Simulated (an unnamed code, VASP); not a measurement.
Given: the input of a run of the unnamed code on SiTe.

input.yaml

```yaml
crystal:
  lattice:
    - [3.7679526, 0.0, 0.0]
    - [0.0, 3.7679526, 0.0]
    - [0.0, 0.0, 3.7679526]
  atoms:
    - { symbol: Si, position: [-0.009285, 0.00598, 0.007555] }
    - { symbol: Te, position: [0.496681, 0.513314, 0.510242] }
kpoints:
  mp_grid: { grid: [7, 7, 7] }
scf:
  occupations: { method: fermi_dirac, width: 0.05 }
hamiltonian:
  xc: pbe
  pseudopotentials: { kind: all_electron, lapw: { basis_error: 0.001 } }
output:
  forces: true
  stress: true
  eigenvalues: true
  populations: true
```

Potentials or basis: all-electron LAPW, scalar-relativistic.

Launch:

```sh
$ dft run input.yaml --threads 1 --pin off --max-ram 3072MiB --backend cpu --events-out ev --progress --plain --runs-dir out
```

Question: Set up the same calculation for VASP 6.6.1. Potentials there: VASP PAW PBE potentials, release 64 (Si, Te).

Answer: As run (the cutoff follows the program's own potentials):

INCAR

```
  ALGO = Normal
  EDIFF = 1E-6
  ENCUT = 520
  GGA = PE
  ISIF = 2
  ISMEAR = -1
  LASPH = True
  LCHARG = True
  LELF = True
  LREAL = False
  LVHAR = True
  LWAVE = False
  NBANDS = 12
  NELM = 80
  PREC = Accurate
  SIGMA = 0.05
```

File KPOINTS:

```
k-points
0
Gamma
  7 7 7
```

POSCAR

```
SiTe
1.0
    3.7679526000      0.0000000000      0.0000000000
    0.0000000000      3.7679526000      0.0000000000
    0.0000000000      0.0000000000      3.7679526000
Si Te
1 1
Direct
   -0.0092850000      0.0059800000      0.0075550000
    0.4966810000      0.5133140000      0.5102420000
```

Potentials or basis: VASP PAW PBE potentials, release 64 (Si, Te).

Run with:

```sh
$ cat potpaw_PBE.64/Si/POTCAR potpaw_PBE.64/Te/POTCAR > POTCAR
$ mpirun -np 1 vasp_std > vasp.out
```

Both were run:

|  | VASP | unnamed code | unnamed code less VASP |
| --- | --- | --- | --- |
| gap on the k mesh at the Fermi level (eV) | none | none | - |
| pressure (GPa) | -7.1 | -7.1 | +0.04 |
| rms of the force components (eV/Å) | 0.040 | 0.040 | 0.0000 |

Atom by atom the forces differ by 0.000 eV/Å (rms over components). A gap of «none» marks a metal or a gap that the smearing closes. The unnamed code ran all-electron here, and VASP with PAW potentials.

Neither program's run includes spin-orbit coupling.

Run times:

- unnamed code: 37 s of wall time on 1 thread of an Arm Neoverse V1, started by `dft run input.yaml --threads 1 --pin off --max-ram 3072MiB --backend cpu --events-out ev --progress --plain --runs-dir out`.

Each run was timed once on a host shared with other jobs, which can slow it. A time includes anything else that the run computed. The unnamed code was a development build.
